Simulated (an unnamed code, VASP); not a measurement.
# Ti in VASP and in the unnamed code

File POSCAR:

```
Ti
1.0
    2.9500000000      0.0000000000      0.0000000000
   -1.4750000000      2.5547749412      0.0000000000
    0.0000000000      0.0000000000      4.6800000000
Ti
2
Direct
    0.6666666667      0.3333333333      0.7500000000
    0.3333333333      0.6666666667      0.2500000000
```

INCAR.step1

```
ALGO = Normal
EDIFF = 1E-5
EDIFFG = -0.005
ENCUT = 550
GGA = PE
GGA_COMPAT = F
IBRION = 2
ISIF = 3
ISMEAR = -1
KPAR = 8
LASPH = T
LCHARG = F
LREAL = F
LWAVE = T
NBANDS = 19
NELM = 120
NELMIN = 4
NSW = 100
PREC = Accurate
SIGMA = 0.05
```

INCAR.step2

```
AEXX = 0.25
ALGO = Normal
EDIFF = 1E-7
EDIFFG = -0.01
ENCUT = 550
GGA = PS
GGA_COMPAT = F
HFSCREEN = 0.207
IBRION = 2
ISIF = 3
ISMEAR = -1
ISTART = 1
KPAR = 8
LASPH = T
LCHARG = F
LHFCALC = T
LREAL = F
LWAVE = F
NELM = 120
NELMIN = 4
NSW = 60
PREC = Accurate
PRECFOCK = Normal
SIGMA = 0.05
```

KPOINTS

```
k-points
0
Gamma
  5 5 3
```

Contents of input.yaml:

```yaml
crystal:
  lattice:
    - [2.95, 0.0, 0.0]
    - [-1.475, 2.5547749412, 0.0]
    - [0.0, 0.0, 4.68]
  atoms:
    - { symbol: Ti, position: [0.6666666667, 0.3333333333, 0.75] }
    - { symbol: Ti, position: [0.3333333333, 0.6666666667, 0.25] }
hamiltonian:
  xc:
    exchange: hjs_pbesol
    correlation: pbesol
    exx: { coeff: 0.25, omega: 0.207 }
  pseudopotentials: { kind: paw }
kpoints:
  mp_grid: { grid: [5, 5, 3] }
scf:
  occupations: { method: fermi_dirac, width: 0.05 }
output:
  forces: true
  stress: true
relax:
  f_tol: 0.01
  max_steps: 40
  cell: { stress_tol: 0.05 }
```

Alike in both runs: task relaxation of cell and atoms; functional PBEsol-based screened hybrid with a share of 0.25 of exact exchange and HFSCREEN = 0.207; k mesh 5 × 5 × 3; occupations fermi-dirac, width 0.05 eV; no spin polarisation.

|  | VASP | unnamed code |
| --- | --- | --- |
| version | VASP 6.6.1 | unnamed code |
| potentials or method | VASP PAW PBE potentials, release 64 (Ti_sv) | unnamed-code PAW |
| plane-wave cutoff (eV) | 550 | 420 |
| valence electrons in the cell | 24 | 24 |

|  | VASP | unnamed code | unnamed code less VASP |
| --- | --- | --- | --- |
| gap on the k mesh at the Fermi level, each at its own relaxed structure (eV) | none | none | - |
| relaxed volume (Å³/atom) | 16.57 | 16.65 | +0.076 |
| relaxed length of the cell vector where the two differ most in proportion (Å) | 4.474 | 4.483 | +0.0092 |

VASP's potentials were made for PBE, not for PBEsol-based screened hybrid. A gap of «none» marks a metal or a gap that the smearing closes.

The k mesh is coarse, so the values compare programs but aren't converged. Noted on the unnamed code's run: the plane-wave basis is chosen anew once the cell has moved, so the energies of steps on either side of that aren't comparable.

How long it took:

|  | VASP | unnamed code |
| --- | --- | --- |
| wall time | not given | 90 s |
| run on | 8 cores (one MPI rank each) | 2 threads |
| processor | Intel Xeon 6975P-C (Granite Rapids) | Intel Xeon at 2.5 GHz (Skylake/Cascade Lake) |
| launch command | `mpirun -np 8 vasp_std > vasp.out` | `dft run input.yaml --threads 2 --pin off --max-ram 5632MiB --backend cpu --events-out ev --progress --plain --runs-dir out` |

Each run was timed once on a shared host, so it is rough. The unnamed code's time covers its whole relaxation, of 6 steps. The unnamed code was a development build. These times show the scale of the cost.
